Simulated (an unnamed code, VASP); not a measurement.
**MoS2 in VASP and in the unnamed code**

```
Mo S
1.0
     3.20422    0.00000    0.00000
    -1.60211    2.77493    0.00000
     0.00000    0.00000   12.47638
Mo S
2 4
Direct
  0.66667 0.33333 0.25000
  0.33333 0.66667 0.75000
  0.66667 0.33333 0.62673
  0.33333 0.66667 0.37327
  0.66667 0.33333 0.87327
  0.33333 0.66667 0.12673
```

Alike in both runs: task single point; functional PBEsol; k mesh 12 × 12 × 2; occupations gaussian, width 0.02 eV; no spin polarisation.

|  | VASP | unnamed code |
| --- | --- | --- |
| version | VASP 6.6.1 | unnamed code |
| potentials or method | VASP PAW PBE potentials, release 64 (Mo_sv, S) | scalar-relativistic, plane waves, PAW |
| plane-wave cutoff (eV) | 520 | 420 |
| valence electrons in the cell | 52 | 52 |

|  | VASP | unnamed code | unnamed code less VASP |
| --- | --- | --- | --- |
| gap on the k mesh at the Fermi level (eV) | 0.79 | 0.77 | -0.017 |
| least direct gap on the mesh (eV) | 1.52 | 1.52 | -0.004 |
| pressure (GPa) | -3.5 | -3.4 | +0.03 |
| traceless stress, the component that is largest in VASP (GPa) | 3.42 | 3.44 | +0.015 |

VASP's potentials were made for PBE, not for PBEsol. With one functional, cell and mesh, what is left measures potentials, basis and numerics.

Cost of the runs:

|  | VASP | unnamed code |
| --- | --- | --- |
| wall time | not given | 14 s |
| run on | 1 core | 1 thread |
| processor | Intel Xeon Platinum 8488C (Sapphire Rapids) | Arm Neoverse V1 |
| launch command | `mpirun -np 1 vasp_std > vasp.out` | `dft run input.yaml --threads 1 --pin off --max-ram 2560MiB --backend cpu --events-out ev --progress --plain --runs-dir out` |

Each time is that of a single run on a shared host, so it is rough. A time includes anything else that the run computed. The unnamed code was a development build.
